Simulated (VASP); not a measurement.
Set up this calculation in VASP 6.6.1, as the native input.

```
Task                   : single point
Functional             : PBE
Potentials or basis    : VASP PAW PBE potentials, release 64 (Nb_sv, W_sv, C)
Cutoff                 : 600 eV
k mesh                 : 3 × 3 × 3
Occupations            : gaussian, width 0.2 eV
Spin                   : no spin polarisation
Dipole correction      : no
Further INCAR settings : ALGO = Normal; EDIFF = 1e-06; NBANDS = 44
```

The structure of Nb3WC4 lies in POSCAR:

```
Nb3WC4
1.0
    5.3454666656      0.0000000000      0.0000000000
    0.0000000000      5.3454666656      0.0000000000
    0.0000000000      0.0000000000      5.3454666656
Nb W C
3 1 4
Direct
    0.0000000000      0.0000000000      0.5000000000
    0.0000000000      0.5000000000      0.0000000000
    0.5000000000      0.0000000000      0.0000000000
    0.0000000000      0.0000000000      0.0000000000
    0.2174890222      0.7825109778      0.7825109778
    0.7825109778      0.7825109778      0.2174890222
    0.7825109778      0.2174890222      0.7825109778
    0.2174890222      0.2174890222      0.2174890222
```

The cell was built from a structure type or drawn by symmetry, and may not be a known phase.

These files were run (other wordings do the same):

INCAR

```
ALGO = Normal
EDIFF = 1E-6
ENCUT = 600
GGA = PE
GGA_COMPAT = False
ISIF = 2
ISMEAR = 0
LASPH = True
LCHARG = False
LREAL = False
LWAVE = False
NBANDS = 44
NELM = 120
PREC = Accurate
SIGMA = 0.2
```

KPOINTS

```
k-points
0
Gamma
  3 3 3
```

Potentials or basis: VASP PAW PBE potentials, release 64 (Nb_sv, W_sv, C).

The run is started by

```bash
$ cat potpaw_PBE.64/Nb_sv/POTCAR potpaw_PBE.64/W_sv/POTCAR potpaw_PBE.64/C/POTCAR > POTCAR
$ mpirun -np 1 vasp_std > vasp.out
```

It gave:

```yaml
Pressure: 0.3 GPa
Largest_force: 0.036 eV/Å
Band_gap_on_the_k_mesh: zero (an odd number of electrons rules out a gap without spin polarisation)
```

Caveat: the k points lie up to 0.39 Å⁻¹ apart, too coarse for converged energies and pressures of a metal; spin-orbit coupling is left out, which moves the levels of the heavy elements.

Run time: 100 s on 1 thread of AMD EPYC 7R13, on a shared host, peak memory 0.29 GiB.
